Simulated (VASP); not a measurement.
A run of VASP 6.6.1:

The input INCAR:

```
PREC     = Accurate       # precision mode
ENCUT    = 520            # plane-wave cutoff, eV
EDIFF    = 1E-6           # SCF threshold, eV
ISMEAR   = -1             # smearing method
SIGMA    = 0.08           # smearing width, eV
LREAL    = F              # projectors in reciprocal space
LASPH    = T              # aspherical terms in the spheres
NELM     = 100            # most SCF steps
ALGO     = Normal         # electronic algorithm
ISIF     = 2              # what is computed and relaxed
LWAVE    = F              # write WAVECAR
LCHARG   = F              # write CHGCAR
GGA      = PE             # functional
NBANDS   = 10             # bands
```

Contents of KPOINTS:

```
regular mesh
0
Gamma
  10 10 10
```

The input POSCAR:

```
Rb
1.0
    0.0000000000      3.3085761927      3.3085761927
    3.3085761927      0.0000000000      3.3085761927
    3.3085761927      3.3085761927      0.0000000000
Rb
1
Direct
    0.0000000000      0.0000000000      0.0000000000
```

Potentials or basis: VASP PAW PBE potentials, release 64 (Rb_sv).

Run with:

```sh
$ cat potpaw_PBE.64/Rb_sv/POTCAR > POTCAR
$ mpirun -np 1 vasp_std > vasp.out
```

Hardware: 1 thread of Intel(R) Xeon(R) 6975P-C (Granite Rapids), with other jobs on the host.

Q: Estimate the wall time of this run.

A: Wall time 11 s on 1 thread of Intel(R) Xeon(R) 6975P-C (Granite Rapids), with other jobs on the host, peak memory 0.2 GiB. Counts: scf iterations 10, k points 47.
